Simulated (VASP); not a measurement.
Wanted: the native input for a VASP 6.6.1 run.

| Property | Result |
| --- | --- |
| Task | single point |
| Functional | LDA |
| Potentials or basis | VASP PAW LDA potentials, release 64 (Si, O_h) |
| Cutoff | 1340 eV |
| k mesh | 6 × 6 × 8 |
| Occupations | gaussian, width 0.05 eV |
| Spin | no spin polarisation |
| Dipole correction | no |
| Further INCAR settings | ALGO = Normal; EDIFF = 1e-06; NBANDS = 25 |

The structure of SiO2 lies in POSCAR:

```
SiO2
1.0
    4.2798000000      0.0000000000      0.0000000000
    0.0000000000      4.2798000000      0.0000000000
    0.0000000000      0.0000000000      2.4058000000
Si O
2 4
Direct
    0.5000000000      0.5000000000      0.5000000000
    0.0000000000      0.0000000000      0.0000000000
    0.6944252994      0.6944252994      0.0000000000
    0.1944252994      0.8055747006      0.5000000000
    0.3055747006      0.3055747006      0.0000000000
    0.8055747006      0.1944252994      0.5000000000
```

These files were run (other wordings do the same):

INCAR

```
SYSTEM = SiO2
PREC = Accurate ; ENCUT = 1340
EDIFF = 1E-6 ; ISMEAR = 0
SIGMA = 0.05 ; LREAL = .FALSE.
LASPH = .TRUE. ; NELM = 120
ALGO = Normal ; ISIF = 2
LWAVE = .FALSE. ; LCHARG = .TRUE.
LELF = .TRUE. ; LVHAR = .TRUE.
NBANDS = 25 ; GGA_COMPAT = .FALSE.
```

KPOINTS

```
regular mesh
0
G
  6 6 8
  0 0 0
```

Potentials or basis: VASP PAW LDA potentials, release 64 (Si, O_h).

Run with:

```sh
$ cat potpaw_LDA.64/Si/POTCAR potpaw_LDA.64/O_h/POTCAR > POTCAR
$ mpirun -np 1 vasp_std > vasp.out
```

Results of the run:

- Pressure: 26.7 GPa
- Largest force: 0.260 eV/Å
- Band gap on the k mesh: 6.66 eV

Caveat: the stress differs along the axes, from -2 to 83 GPa.

Wall time 2.9 min on 1 thread of Intel(R) Xeon(R) Platinum 8259CL CPU @ 2.50GHz (Skylake/Cascade Lake) (shared host), peak memory 0.33 GiB.
